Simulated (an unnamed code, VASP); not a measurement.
**NbFe2N3: VASP beside the unnamed code**

```
CELL_PARAMETERS angstrom
2.85704 0.00000 0.00000
0.00000 4.09296 3.42091
0.00000 -4.09296 3.42091
ATOMIC_POSITIONS crystal
Nb 0.50000 0.22452 0.22452
Fe 0.00000 0.25214 0.67109
Fe 0.00000 0.67109 0.25214
N 0.00000 0.47539 0.47539
N 0.00000 0.38285 0.99298
N 0.00000 0.99298 0.38285
```

Change from the starting cell: the structure that the rattled cell fell into.

Alike in both runs: task single point; functional PBE; k mesh 6 × 4 × 4; occupations gaussian, width 0.1 eV; collinear spin.

```csv
,VASP,unnamed code
version,VASP 6.6.1,unnamed code
potentials or method,"VASP PAW PBE potentials, release 64 (Nb_sv, Fe_sv, N)","scalar-relativistic, plane waves, PAW"
plane-wave cutoff (eV),700,420
valence electrons in the cell,60,60
```

```tsv
	VASP	unnamed code	unnamed code less VASP
gap on the k mesh at the Fermi level (eV)	none	none	-
pressure (GPa)	-0.4	0.3	+0.67
traceless stress, the component that is largest in VASP (GPa)	-0.30	-0.18	+0.116
rms of the force components (eV/Å)	0.031	0.029	-0.0021
net moment per atom (μB)	0.15	0.15	-0.001
size of the moment on the site where the two differ most (μB)	0.42	0.37	-0.045
```

Site moments also hang on the region over which each program counts them. Atom by atom the forces differ by 0.004 eV/Å (rms over components). A gap of «none» marks a metal or a gap that the smearing closes.

The k mesh is coarse, so the values compare programs but aren't converged.

How long it took:

- unnamed code: 22 s of wall time on 1 thread of an Intel Xeon 6975P-C (Granite Rapids), started by `dft run input.yaml --threads 1 --pin off --max-ram 2560MiB --backend cpu --events-out ev --progress --plain --runs-dir out`.

Each time is that of a single run on a shared host, so it is rough. A run may also have computed things that aren't shown. The unnamed code was a development build.
